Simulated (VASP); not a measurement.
# AcAs (Fm-3m) in VASP: further runs

The runs below take AcAs through single point, elastic constants, with PBE.

Program: VASP 6.6.1. These are calculated values, not measurements. Logs are shortened: lines on timing, memory, paths and dates and some standing lists are left out, and cuts for length are marked.

## 1. The cell of the first run

Symmetry: Fm-3m, No. 225, cubic system. The conventional cell has a = 6.437 Å, b = 6.437 Å, c = 6.437 Å, α = 90.00°, β = 90.00°, γ = 90.00°. Ac (site symmetry m-3m) has 6 As at 3.22 Å within 4.2 Å. Within 4.2 Å of As (site symmetry m-3m) lie 6 Ac at 3.22 Å.

## 2. Single point, PBE

Input file POSCAR:

```
AcAs
1.0
    0.0000000000      3.2185385581      3.2185385581
    3.2185385581      0.0000000000      3.2185385581
    3.2185385581      3.2185385581      0.0000000000
Ac As
1 1
Direct
    0.5000000000      0.5000000000      0.5000000000
    0.0000000000      0.0000000000      0.0000000000
```

Input file INCAR.step1:

```
SYSTEM = AcAs
PREC     = Accurate       ! precision mode
ENCUT    = 520            ! plane-wave cutoff, eV
EDIFF    = 1E-7           ! SCF threshold, eV
ISMEAR   = 0              ! smearing method
SIGMA    = 0.05           ! smearing width, eV
LREAL    = .FALSE.        ! projectors in reciprocal space
LASPH    = .TRUE.         ! aspherical terms in the spheres
NELM     = 100            ! most SCF steps
ALGO     = Normal         ! electronic algorithm
ISIF     = 2              ! what is computed and relaxed
LWAVE    = .FALSE.        ! write WAVECAR
LCHARG   = .TRUE.         ! write CHGCAR
LMAXMIX  = 6              ! l up to which the mixer works
GGA      = PE             ! functional
NBANDS   = 15             ! bands
```

Input file KPOINTS.step1:

```
regular mesh
0
G
  10 10 10
  0 0 0
```

Input file INCAR.step2:

```
SYSTEM = AcAs
PREC     = Accurate       ! precision mode
ENCUT    = 520            ! plane-wave cutoff, eV
EDIFF    = 1E-7           ! SCF threshold, eV
ISMEAR   = -5             ! smearing method
SIGMA    = 0.05           ! smearing width, eV
LREAL    = .FALSE.        ! projectors in reciprocal space
LASPH    = .TRUE.         ! aspherical terms in the spheres
NELM     = 100            ! most SCF steps
ALGO     = Normal         ! electronic algorithm
ISIF     = 2              ! what is computed and relaxed
LWAVE    = .FALSE.        ! write WAVECAR
LCHARG   = .FALSE.        ! write CHGCAR
LMAXMIX  = 6              ! l up to which the mixer works
GGA      = PE             ! functional
LORBIT   = 10             ! projections on sites
NEDOS    = 2001           ! points of the DOS
ICHARG   = 11             ! starting density
```

Input file KPOINTS.step2:

```
regular mesh
0
G
  15 15 15
  0 0 0
```

Potentials or basis: VASP PAW PBE potentials, release 64 (Ac, As).

Started as:

```sh
$ cat potpaw_PBE.64/Ac/POTCAR potpaw_PBE.64/As/POTCAR > POTCAR
$ cp INCAR.step1 INCAR
$ cp KPOINTS.step1 KPOINTS
$ mpirun -np 1 vasp_std > vasp.out
$ cp INCAR.step2 INCAR
$ cp KPOINTS.step2 KPOINTS
$ mpirun -np 1 vasp_std > vasp.out
```

OUTCAR:

```text
SYSTEM = AcAs
   PREC = Accurate
   ENCUT = 520
   EDIFF = 1E-7
   ISMEAR = -5
   LREAL = .FALSE.
   LASPH = .TRUE.
   NELM = 100
   ISIF = 2
   GGA = PE
   LORBIT = 10
   ICHARG = 11

 ion  position               nearest neighbor table
   1  0.500  0.500  0.500-   2 3.22   2 3.22   2 3.22   2 3.22   2 3.22   2 3.22
   2  0.000  0.000  0.000-   1 3.22   1 3.22   1 3.22   1 3.22   1 3.22   1 3.22

  LATTYP: Found a face centered cubic cell.
 ALAT       =     6.4370771162

  Lattice vectors:

 A1 = (   0.0000000000,   3.2185385581,   3.2185385581)
 A2 = (   3.2185385581,   0.0000000000,   3.2185385581)
 A3 = (   3.2185385581,   3.2185385581,   0.0000000000)

Analysis of symmetry for initial positions (statically):
=====================================================================
 Subroutine PRICEL returns:
 Original cell was already a primitive cell.

 Routine SETGRP: Setting up the symmetry group for a
 face centered cubic supercell.

 Subroutine GETGRP returns: Found 48 space group operations
 (whereof 48 operations were pure point group operations)
 out of a pool of 48 trial point group operations.

The static configuration has the point symmetry O_h .

Analysis of symmetry for dynamics (positions and initial velocities):
=====================================================================
 Subroutine PRICEL returns:
 Original cell was already a primitive cell.

 Routine SETGRP: Setting up the symmetry group for a
 face centered cubic supercell.

 Subroutine GETGRP returns: Found 48 space group operations
 (whereof 48 operations were pure point group operations)
 out of a pool of 48 trial point group operations.

The dynamic configuration has the point symmetry O_h .

 Subroutine INISYM returns: Found 48 space group operations
 (whereof 48 operations are pure point group operations),
 and found     1 'primitive' translations

----------------------------------------------------------------------------------------

                                     Primitive cell

  volume of cell :      66.6816

  direct lattice vectors                    reciprocal lattice vectors
     0.000000000  3.218538558  3.218538558    -0.155350011  0.155350011  0.155350011
     3.218538558  0.000000000  3.218538558     0.155350011 -0.155350011  0.155350011
     3.218538558  3.218538558  0.000000000     0.155350011  0.155350011 -0.155350011

  length of vectors
     4.551700880  4.551700880  4.551700880     0.269074112  0.269074112  0.269074112

  position of ions in fractional coordinates (direct lattice)
     0.500000000  0.500000000  0.500000000
     0.000000000  0.000000000  0.000000000

  ion indices of the primitive-cell ions
   primitive index   ion index
                 1           1
                 2           2

----------------------------------------------------------------------------------------

 KPOINTS: regular mesh

Automatic generation of k-mesh.
 Grid dimensions read from file:
 generate k-points for:   15   15   15

 Generating k-lattice:

  Cartesian coordinates                     Fractional coordinates (reciprocal lattice)
    -0.010356667  0.010356667  0.010356667     0.066666667  0.000000000  0.000000000
     0.010356667 -0.010356667  0.010356667     0.000000000  0.066666667  0.000000000
     0.010356667  0.010356667 -0.010356667     0.000000000  0.000000000  0.066666667

  Length of vectors
     0.017938274  0.017938274  0.017938274

  Shift w.r.t. Gamma in fractional coordinates (k-lattice)
     0.000000000  0.000000000  0.000000000

 TETIRR: Found    484 inequivalent tetrahedra from    20250

 Subroutine IBZKPT returns following result:
 ===========================================

 Found    120 irreducible k-points:

 Following reciprocal coordinates:
            Coordinates               Weight
  0.000000  0.000000  0.000000      1.000000
  0.066667  0.000000  0.000000      8.000000
  0.133333  0.000000  0.000000      8.000000
  0.200000  0.000000  0.000000      8.000000
  0.266667  0.000000  0.000000      8.000000
  0.333333  0.000000  0.000000      8.000000
[... 16 lines left out ...]
  0.133333  0.133333  0.000000      6.000000
  0.200000  0.133333  0.000000     24.000000
 [... further k-points ...]
   k-points           NKPTS =    120   k-points in BZ     NKDIM =    120   number of bands    NBANDS=     12
   number of dos      NEDOS =   2001   number of ions     NIONS =      2
   total plane-waves  NPLWV =  46656
   dimension x,y,z NGX =    36 NGY =   36 NGZ =   36
   dimension x,y,z NGXF=    72 NGYF=   72 NGZF=   72
   ions per type =               1   1
   NGX,Y,Z   is equivalent  to a cutoff of  13.15, 13.15, 13.15 a.u.
   NGXF,Y,Z  is equivalent  to a cutoff of  26.30, 26.30, 26.30 a.u.
 SYSTEM =  AcAs
   PREC   = accura    normal or accurate (medium, high low for compatibility)
   ISTART =      0    job   : 0-new  1-cont  2-samecut
   ICHARG =     11    charge: 1-file 2-atom 10-const
   ISPIN  =      1    spin polarized calculation?
   LNONCOLLINEAR =      F non collinear calculations
   LSORBIT =      F    spin-orbit coupling
   LASPH  =      T    aspherical Exc in radial PAW
   ENCUT  =  520.0 eV  38.22 Ry    6.18 a.u.   8.46  8.46  8.46*2*pi/ulx,y,z
   NELM   =    100;   NELMIN=  2; NELMDL=  0     # of ELM steps
   EDIFF  = 0.1E-06   stopping-criterion for ELM
   LREAL  =      F    real-space projection
   EDIFFG = 0.1E-05   stopping-criterion for IOM
   NSW    =      0    number of steps for IOM
   IBRION =     -1    ionic relax: 0-MD 1-quasi-New 2-CG
   NFREE  =      0    steps in history (QN), initial steepest desc. (CG)
   ISIF   =      2    stress and relaxation
   ISYM   =      2    0-nonsym 1-usesym 2-fastsym
   POTIM  = 0.5000    time-step for ionic-motion
   TEBEG  =    0.0;   TEEND  =   0.0 temperature during run
   PSTRESS=    0.0 pullay stress
   NELECT =      16.0000    total number of electrons
   NUPDOWN=      -1.0000    fix difference up-down
   EMIN   =  10.00;   EMAX   =-10.00  energy-range for DOS
   EFERMI =   0.00;   METHOD = LEGACY
   ISMEAR =    -5;   SIGMA  =   0.05  broadening in eV -4-tet -1-fermi 0-gaus
   EFERMI_NEDOS =   21; number of points for ismear=-14 and -15
   IALGO  =     38    algorithm
   IMIX   =      4    mixing-type and parameters
     AMIX     =   0.40;   BMIX     =  1.00
     AMIX_MAG =   1.60;   BMIX_MAG =  1.00
  volume/ion in A,a.u.               =      33.34       224.99
  Fermi-wavevector in a.u.,A,eV,Ry     =   1.017293  1.922405 14.080469  1.034885
  Thomas-Fermi vector in A             =   2.150686
   LORBIT       =     10    0 simple, 1 ext, 2 COOP (PROOUT), +10 PAW based schemes
   GGA     = PE    functional components
   LHFCALC =     F    Hartree Fock is set to
   AEXX    =    0.0000 exact exchange contribution
   IVDW    =     0    specifies the selected vdW correction
   LEPSILON=     F    determine dielectric tensor
   LRPA    =     F    only Hartree local field effects (RPA)
 non-spin polarized calculation
 Fermi weights with tetrahedron method with Bloechl corrections
  energy-cutoff  :      520.00
  volume of cell :       66.68
 maximum number of plane-waves:      1820
 NGX is ok and might be reduce to    36

 number of electron      16.0000000 magnetization

 Free energy of the ion-electron system (eV)
  ---------------------------------------------------
  ext. energy  EPLUGINS =         0.00000000
  ---------------------------------------------------
  free energy    TOTEN  =       -11.69831302 eV

  energy without entropy =      -11.69831302  energy(sigma->0) =      -11.69831302

 E-fermi :   4.8247     XC(G=0):  -9.4275

 val. band max:        4.8141400153   @ k =   0.0000   0.0000   0.0000
 cond. band min:       4.8329703582   @ k =   0.4667   0.4667   0.0000
 fundamental gap:      0.0188303429
 Fermi energy:         4.8246769245

 k-point     1 :       0.0000    0.0000    0.0000
  band No.  band energies     occupation
      1     -29.8506      2.00000
      2      -9.4533      2.00000
      3      -9.4533      2.00000
      4      -9.4533      2.00000
      5      -4.9934      2.00000
      6       4.8141      2.00000
      7       4.8141      2.00000
      8       4.8141      2.00000
      9       6.6466      0.00000
     10       6.6466      0.00000
     11       6.6466      0.00000
     12       7.0361      0.00000

 k-point     2 :       0.0667    0.0000    0.0000
  band No.  band energies     occupation
      1     -29.8498      2.00000
      2      -9.4877      2.00000
      3      -9.4550      2.00000
      4      -9.4550      2.00000
      5      -4.9346      2.00000
      6       4.5075      2.00000
      7       4.6857      2.00000
      8       4.6857      2.00000
      9       6.6517      0.00000
     10       6.7187      0.00000
     11       6.7187      0.00000
     12       7.3600      0.00000

 k-point     3 :       0.1333    0.0000    0.0000
  band No.  band energies     occupation
      1     -29.8477      2.00000
      2      -9.5810      2.00000
      3      -9.4598      2.00000
      4      -9.4598      2.00000
      5      -4.7702      2.00000
      6       3.8903      2.00000
      7       4.3871      2.00000
      8       4.3871      2.00000
      9       6.6403      0.00000
     10       6.9131      0.00000
     11       6.9131      0.00000
     12       8.1040      0.00000
[... 286 lines left out ...]
 k-point    23 :       0.1333    0.1333    0.0000
  band No.  band energies     occupation
      1     -29.8467      2.00000
      2      -9.5748      2.00000
      3      -9.4827      2.00000
      4      -9.4827      2.00000
      5      -4.7275      2.00000
      6       3.4685      2.00000
      7       4.6148      2.00000
      8       4.6148      2.00000
      9       6.1428      0.00000
     10       7.3474      0.00000
     11       7.3474      0.00000
     12       7.4817      0.00000

 k-point    24 :       0.2000    0.1333    0.0000
  band No.  band energies     occupation
      1     -29.8443      2.00000
      2      -9.6540      2.00000
      3      -9.4965      2.00000
      4      -9.4902      2.00000
      5      -4.5858      2.00000
      6       3.0997      2.00000
      7       4.3988      2.00000
      8       4.4697      2.00000
      9       6.0627      0.00000
     10       7.4925      0.00000
     11       7.6424      0.00000
     12       7.9427      0.00000

 [... further k-points ...]
[... 5 lines left out ...]
  --------------------------------------------------------------------------------------
  -------------------------------------------------------------------------------------
  Total       -0.0091265     -0.0091265     -0.0091265      0.0000000     -0.0000000      0.0000000
  in kB       -0.2192846     -0.2192846     -0.2192846      0.0000000     -0.0000000      0.0000000
  external PRESSURE =      -0.2192846 kB  Pullay stress =       0.0000000 kB

 VOLUME and BASIS-vectors are now :
 -----------------------------------------------------------------------------
  energy-cutoff  :      520.00
  volume of cell :       66.68
      direct lattice vectors                 reciprocal lattice vectors
     0.000000000  3.218538558  3.218538558    -0.155350011  0.155350011  0.155350011
     3.218538558  0.000000000  3.218538558     0.155350011 -0.155350011  0.155350011
     3.218538558  3.218538558  0.000000000     0.155350011  0.155350011 -0.155350011

 POSITION                                       TOTAL-FORCE (eV/Angst)
 -----------------------------------------------------------------------------------
      3.21854      3.21854      3.21854        -0.000000      0.000000      0.000000
      0.00000      0.00000      0.00000         0.000000      0.000000     -0.000000
 -----------------------------------------------------------------------------------
    total drift:                                0.000000      0.000000      0.000000

  FREE ENERGIE OF THE ION-ELECTRON SYSTEM (eV)
  ---------------------------------------------------
  free  energy   TOTEN  =       -11.6983130185 eV

  energy  without entropy=      -11.6983130185  energy(sigma->0) =      -11.69831302

 total charge

# of ion       s       p       d       f       tot
--------------------------------------------------
    1        2.060   5.584   0.499   0.080   8.222
    2        1.211   1.606   0.007   0.000   2.824
--------------------------------------------------
tot          3.271   7.189   0.506   0.080  11.046
```

Wall time 70 s (1 thread of Intel Xeon 6975P-C (Granite Rapids), shared host); peak memory 0.3 GiB.

Results:

* Valence electrons inside the program's atomic spheres: Ac 8.22; As 2.82

Caveat: spin-orbit coupling is left out, which moves the levels of the heavy elements.

## 3. Elastic constants, PBE

Input file INCAR:

```
PREC     = Accurate       # precision mode
ENCUT    = 600            # plane-wave cutoff, eV
EDIFF    = 1E-8           # SCF threshold, eV
ISMEAR   = 0              # smearing method
SIGMA    = 0.05           # smearing width, eV
LREAL    = False          # projectors in reciprocal space
LASPH    = True           # aspherical terms in the spheres
NELM     = 100            # most SCF steps
ALGO     = Normal         # electronic algorithm
ISIF     = 3              # what is computed and relaxed
LWAVE    = False          # write WAVECAR
LCHARG   = False          # write CHGCAR
GGA      = PE             # functional
IBRION   = 6              # ionic algorithm
NFREE    = 2            
POTIM    = 0.015          # step
NSW      = 1              # ionic steps
```

Input file KPOINTS:

```
regular mesh
0
Gamma
  10 10 10
```

POSCAR is that of step 2.

Potentials or basis: VASP PAW PBE potentials, release 64 (Ac, As).

Started as:

```sh
$ cat potpaw_PBE.64/Ac/POTCAR potpaw_PBE.64/As/POTCAR > POTCAR
$ mpirun -np 1 vasp_std > vasp.out
```

Run time: 17 min. Hardware: 1 thread of Intel Xeon 6975P-C (Granite Rapids), shared host; peak memory 0.67 GiB.

It converged, with:

```yaml
Elastic_constants_C11_C12_C44: 139, 20, 27 GPa
Voigt_bulk_modulus: 60 GPa
Highest_phonon_frequency_at_Γ: 97 cm⁻¹
```

Phonon frequencies in cm⁻¹ (negative: imaginary):
| q point | frequencies |
| --- | --- |
| (0.000, 0.000, 0.000) | 0 0 0 97 97 97 |

Elastic tensor in Voigt notation (GPa, in the Cartesian axes of the cell as first typed):
```
139  20  20   0   0   0
 20 139  20   0   0   0
 20  20 139   0   0   0
  0   0   0  27   0   0
  0   0   0   0  27   0
  0   0   0   0   0  27
```

Clamped-ion elastic tensor (GPa):
```
139  20  20   0   0   0
 20 139  20   0   0   0
 20  20 139   0   0   0
  0   0   0  27   0   0
  0   0   0   0  27   0
  0   0   0   0   0  27
```

Caveat: spin-orbit coupling is left out, which moves the levels of the heavy elements.
